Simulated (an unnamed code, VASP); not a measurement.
MoH3 in VASP and in the unnamed code

Contents of INCAR:

```
ALGO     = Normal         # electronic algorithm
EDIFF    = 1E-7           # SCF threshold, eV
EDIFFG   = -0.08          # ionic threshold
ENCUT    = 500            # plane-wave cutoff, eV
GGA      = PE             # functional
GGA_COMPAT= F            
IBRION   = 2              # ionic algorithm
ISIF     = 3              # what is computed and relaxed
ISMEAR   = 0              # smearing method
LASPH    = T              # aspherical terms in the spheres
LCHARG   = F              # write CHGCAR
LREAL    = F              # projectors in reciprocal space
LWAVE    = F              # write WAVECAR
NELM     = 120            # most SCF steps
NELMIN   = 4            
NSW      = 36             # ionic steps
PREC     = Accurate       # precision mode
SIGMA    = 0.15           # smearing width, eV
```

Contents of KPOINTS:

```
k-points
0
Gamma
  3 3 3
```

The input POSCAR:

```
MoH3
1.0
    4.1322462200      0.0000000000      0.0000000000
    0.0000000000      4.1322462200      0.0000000000
    0.0000000000      0.0000000000      4.1322462200
H Mo
6 2
Direct
    0.0000000000      0.5000000000      0.7500000000
    0.0000000000      0.5000000000      0.2500000000
    0.2500000000      0.0000000000      0.5000000000
    0.7500000000      0.0000000000      0.5000000000
    0.5000000000      0.2500000000      0.0000000000
    0.5000000000      0.7500000000      0.0000000000
    0.5000000000      0.5000000000      0.5000000000
    0.0000000000      0.0000000000      0.0000000000
```

Input for the unnamed code:

```yaml
crystal:
  lattice:
    - [4.13224622, 0.0, 0.0]
    - [0.0, 4.13224622, 0.0]
    - [0.0, 0.0, 4.13224622]
  atoms:
    - { symbol: H, position: [0.0, 0.5, 0.75] }
    - { symbol: H, position: [0.0, 0.5, 0.25] }
    - { symbol: H, position: [0.25, 0.0, 0.5] }
    - { symbol: H, position: [0.75, 0.0, 0.5] }
    - { symbol: H, position: [0.5, 0.25, 0.0] }
    - { symbol: H, position: [0.5, 0.75, 0.0] }
    - { symbol: Mo, position: [0.5, 0.5, 0.5] }
    - { symbol: Mo, position: [0.0, 0.0, 0.0] }
basis:
  ecutwfc: 420
kpoints:
  mp_grid: { grid: [3, 3, 3] }
hamiltonian:
  xc: pbe
scf:
  occupations: { method: gaussian, width: 0.15 }
  lower_state_search: "off"
output:
  forces: true
  stress: true
  eigenvalues: true
relax:
  adjacent_minimum: "off"
  f_tol: 0.08
  max_steps: 16
  cell: { stress_tol: 0.8 }
```

Alike in both runs: task relaxation of cell and atoms; functional PBE; k mesh 3 × 3 × 3; occupations gaussian, width 0.15 eV; no spin polarisation.

|  | VASP | unnamed code |
| --- | --- | --- |
| version | VASP 6.6.1 | unnamed code |
| potentials or method | VASP PAW PBE potentials, release 64 (H, Mo_sv) | scalar-relativistic, plane waves, PAW |
| plane-wave cutoff (eV) | 500 | 420 |
| valence electrons in the cell | 34 | 34 |

```csv
,VASP,unnamed code,unnamed code less VASP
"gap on the k mesh at the Fermi level, each at its own relaxed structure (eV)",none,none,-
relaxed volume (Å³/atom),5.88,5.88,+0.005
relaxed length of the cell vector where the two differ most in proportion (Å),3.609,3.610,+0.0011
```

A gap of «none» marks a metal or a gap that the smearing closes.

The k mesh is coarse, so the values compare programs but aren't converged. Noted on VASP's run: the volume moved by over 15 %.

Cost of the runs:

- unnamed code: 4.1 s of wall time on 1 thread of an Arm Neoverse V2, started by `dft run input.yaml --threads 1 --pin off --max-ram 2560MiB --backend cpu --events-out ev --progress --plain --runs-dir out`.

Each time is that of a single run on a host shared with other jobs, which can slow it. The unnamed code's time covers its whole relaxation, of 6 steps. The unnamed code was a development build. These times show the scale of the cost.
